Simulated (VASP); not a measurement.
Set up this calculation in VASP 6.6.1, as the native input.

- Task: single point
- Functional: PBE
- Potentials or basis: VASP PAW PBE potentials, release 64 (Mo_sv, W_sv, C)
- Cutoff: 600 eV
- k mesh: 6 × 6 × 6
- Occupations: gaussian, width 0.1 eV
- Spin: no spin polarisation
- Dipole correction: no
- Further INCAR settings: ALGO = Normal; EDIFF = 1e-06; NBANDS = 71

The structure of MoW2C4 lies in POSCAR:

```
MoW2C4
1.0
    4.3513327364     -3.0621748658      0.0000000000
    4.3513327364      3.0621748658      0.0000000000
    0.0000000000      0.0000000000      6.1176866714
Mo W C
2 4 8
Direct
    0.7071981283      0.2928018717      0.0127643645
    0.2928018717      0.7071981283      0.5127643645
    0.2534067346      0.2091451632      0.7454064394
    0.7465932654      0.7908548368      0.2454064394
    0.7908548368      0.7465932654      0.7454064394
    0.2091451632      0.2534067346      0.2454064394
    0.5006073383      0.0022496120      0.4976828863
    0.0022496120      0.5006073383      0.9976828863
    0.4993926617      0.9977503880      0.9976828863
    0.9977503880      0.4993926617      0.4976828863
    0.5041583928      0.4958416072      0.7480077216
    0.9883476918      0.0116523082      0.2528005644
    0.0116523082      0.9883476918      0.7528005644
    0.4958416072      0.5041583928      0.2480077216
```

These files were run (other wordings do the same):

INCAR

```
SYSTEM = MoW2C4
  PREC = Accurate
  ENCUT = 600
  EDIFF = 1E-6
  ISMEAR = 0
  SIGMA = 0.1
  LREAL = .False.
  LASPH = .True.
  NELM = 120
  ALGO = Normal
  ISIF = 2
  LWAVE = .False.
  LCHARG = .False.
  GGA = PE
  NBANDS = 71
  GGA_COMPAT = .False.
```

KPOINTS

```
regular mesh
0
Gamma
  6 6 6
  0 0 0
```

Potentials or basis: VASP PAW PBE potentials, release 64 (Mo_sv, W_sv, C).

Launch:

```sh
$ cat potpaw_PBE.64/Mo_sv/POTCAR potpaw_PBE.64/W_sv/POTCAR potpaw_PBE.64/C/POTCAR > POTCAR
$ mpirun -np 1 vasp_std > vasp.out
```

Results of the run:

```
Pressure               : -4.5 GPa
Largest force          : 0.015 eV/Å
Band gap on the k mesh : zero (bands 58 and 59 overlap by 0.77 eV)
```

Caveat: the cell stands under tension; spin-orbit coupling is left out, which moves the levels of the heavy elements.

Wall time 30 min on 1 thread of Intel Xeon 8259CL, with other jobs on the host, peak memory 0.72 GiB.
